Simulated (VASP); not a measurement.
Write the native input for VASP 6.6.1 that does the following.

- Task: single point
- Functional: r2SCAN
- Potentials or basis: VASP PAW PBE potentials, release 64 (Ra_sv, F_h)
- Cutoff: 1400 eV
- k mesh: 11 × 11 × 11
- Occupations: gaussian, width 0.02 eV
- Spin: no spin polarisation
- Further INCAR settings: ADDGRID = False; ALGO = Normal; EDIFF = 1e-08

The structure of RaF2 lies in POSCAR:

```
RaF2
1.0
    0.0000000000      3.1840000000      3.1840000000
    3.1840000000      0.0000000000      3.1840000000
    3.1840000000      3.1840000000      0.0000000000
Ra F
1 2
Direct
    0.0000000000      0.0000000000      0.0000000000
    0.7500000000      0.7500000000      0.7500000000
    0.2500000000      0.2500000000      0.2500000000
```

These files were run (other wordings do the same):

INCAR

```
SYSTEM = RaF2
PREC = Accurate
ENCUT = 1400
EDIFF = 1E-8
ISMEAR = 0
SIGMA = 0.02
LREAL = .False.
LASPH = .True.
NELM = 100
ALGO = Normal
ISIF = 2
LWAVE = .False.
LCHARG = .False.
METAGGA = R2SCAN
LMIXTAU = .True.
ADDGRID = .False.
```

KPOINTS

```
regular mesh
0
Gamma
  11 11 11
  0 0 0
```

Potentials or basis: VASP PAW PBE potentials, release 64 (Ra_sv, F_h).

Launch:

```console
$ cat potpaw_PBE.64/Ra_sv/POTCAR potpaw_PBE.64/F_h/POTCAR > POTCAR
$ mpirun -np 1 vasp_std > vasp.out
```

Results of the run:

```json
{"Pressure": "0.5 GPa", "Band gap on the k mesh": "6.65 eV (least direct gap 6.82 eV)"}
```

Caveat: the PAW data sets were made with another functional, which shifts forces and pressure a little; spin-orbit coupling is left out, which moves the levels of the heavy elements; an odd mesh through Γ misses points on the zone boundary, where band edges can lie.

It took 33 min on 1 thread of Intel(R) Xeon(R) Platinum 8259CL CPU @ 2.50GHz (Skylake/Cascade Lake), on a shared host, peak memory 0.73 GiB.
